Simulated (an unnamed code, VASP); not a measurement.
# SrTi2O5: VASP beside the unnamed code

```
Ti O Sr
1.0
     3.93652    0.00000    0.00000
     0.00000    3.93652    0.00000
     0.00000    0.00000   17.93652
Ti O Sr
2 5 1
Direct
  0.50000 0.50000 0.39592
  0.50000 0.50000 0.60408
  0.00000 0.50000 0.39184
  0.50000 0.00000 0.39184
  0.50000 0.50000 0.50000
  0.00000 0.50000 0.60816
  0.50000 0.00000 0.60816
  0.00000 0.00000 0.50000
```

Alike in both runs: functional PBE; k mesh 8 × 8 × 1; occupations gaussian, width 0.03 eV; no spin polarisation.

The unnamed code relaxed the structure, and its values are those at the end. VASP's run is a single point on that final structure, the one shown.

|  | VASP | unnamed code |
| --- | --- | --- |
| version | VASP 6.6.1 | unnamed code |
| potentials or method | VASP PAW PBE potentials, release 64 (Ti_sv, O, Sr_sv), cutoff 520 eV | scalar-relativistic, plane waves, PAW |
| valence electrons in the cell | 64 | 64 |

The unnamed code gave:

| Property | Result |
| --- | --- |
| gap on the k mesh at the Fermi level (eV) | 1.13 |
| least direct gap on the mesh (eV) | 1.85 |
| rms of the force components (eV/Å) | 0.002 |

**Question.** What did VASP give for the same quantities?

**Answer.** gap on the k mesh at the Fermi level (eV): 1.09; least direct gap on the mesh (eV): 1.82; rms of the force components (eV/Å): 0.022.

With one functional, cell and mesh, what is left measures potentials, basis and numerics. The unnamed code's warnings: xc potential rough in thin density.

Run times:

- unnamed code: 13 s of wall time on 4 threads of an Intel Xeon 6975P-C (Granite Rapids), started by `dft run input.yaml --threads 4 --pin off --max-ram 10240MiB --backend cpu --events-out ev --progress --plain --runs-dir out`.

Each run was timed once on a host shared with other jobs, which can slow it. The unnamed code's time covers its whole relaxation, of 5 steps. The unnamed code was a development build. These times show the scale of the cost.
